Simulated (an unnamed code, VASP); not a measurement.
## Two plane-wave programs on Mn

INCAR

```
SYSTEM = Mn
ALGO = Normal ; EDIFF = 1E-6
ENCUT = 520 ; ISIF = 2
ISMEAR = -1 ; LASPH = .True.
LCHARG = .False. ; LREAL = .False.
LWAVE = .False. ; NBANDS = 26
NELM = 80 ; PREC = Accurate
SIGMA = 0.1
```

File KPOINTS:

```
k-points
0
Gamma
  11 11 15
  0 0 0
```

POSCAR

```
Mn
1.0
    3.7667460524      0.0000000000      0.0000000000
   -1.8833730262      3.2620977710      0.0000000000
    0.0000000000      0.0000000000      2.3699843779
Mn
3
Direct
    1.0000000000      1.0000000000      0.0000000000
    0.3333333333      0.6666666667      0.5000000000
    0.6666666667      0.3333333333      0.5000000000
```

Input for the unnamed code:

```yaml
crystal:
  lattice:
    - [3.7667460524, 0.0, 0.0]
    - [-1.8833730262, 3.262097771, 0.0]
    - [0.0, 0.0, 2.3699843779]
  atoms:
    - { symbol: Mn, position: [1.0, 1.0, 0.0] }
    - { symbol: Mn, position: [0.3333333333, 0.6666666667, 0.5] }
    - { symbol: Mn, position: [0.6666666667, 0.3333333333, 0.5] }
hamiltonian:
  xc: lda
  pseudopotentials:
    kind: paw
    paw:
      Mn: "pseudopotentials/Mn.paw"
basis:
  ecutwfc: 420
  fft_grid_basis: typed
kpoints:
  mp_grid: { grid: [11, 11, 15], shift: [0, 0, 0] }
magnetization:
  spin_polarized: false
scf:
  occupations: { method: fermi_dirac, width: 0.1 }
  lower_state_search: "off"
output:
  stress: true
```

Alike in both runs: task single point; functional LDA; k mesh 11 × 11 × 15; occupations fermi-dirac, width 0.1 eV; no spin polarisation.

|  | VASP | unnamed code |
| --- | --- | --- |
| version | VASP 6.6.1 | unnamed code |
| potentials or method | VASP PAW LDA potentials, release 64 (Mn_pv), cutoff 520 eV | plane waves (420 eV) with PAW, scalar-relativistic |
| valence electrons in the cell | 39 | 45 |

VASP gave:

```
pressure (GPa)                                                : 15.3
traceless stress, the component that is largest in VASP (GPa) : -1.08
```

**Question.** Estimate the unnamed code's values.

**Answer.** Pressure (GPa): 14.3; traceless stress, the component that is largest in VASP (GPa): -0.76.

LDA's correlation is that of Perdew and Zunger in VASP and of Perdew and Wang (1992) in the unnamed code. VASP's potentials hold 39 valence electrons a cell and the unnamed code's 45, so a difference there can come from the potentials and not from the codes.

Time and hardware:

|  | unnamed code | VASP |
| --- | --- | --- |
| wall time | 2.7 s | not given |
| run on | 2 threads | 1 core |
| processor | Intel Xeon Platinum 8259CL (Skylake/Cascade Lake) | Intel Xeon 6975P-C (Granite Rapids) |
| launch command | `dft run input.yaml --threads 2 --pin off --max-ram 5120MiB --backend cpu --events-out ev --progress --plain --runs-dir out` | `mpirun -np 1 vasp_std > vasp.out` |

Each run was timed once on a host shared with other jobs, which can slow it. A time includes anything else that the run computed. The unnamed code was a development build. These times show the scale of the cost.
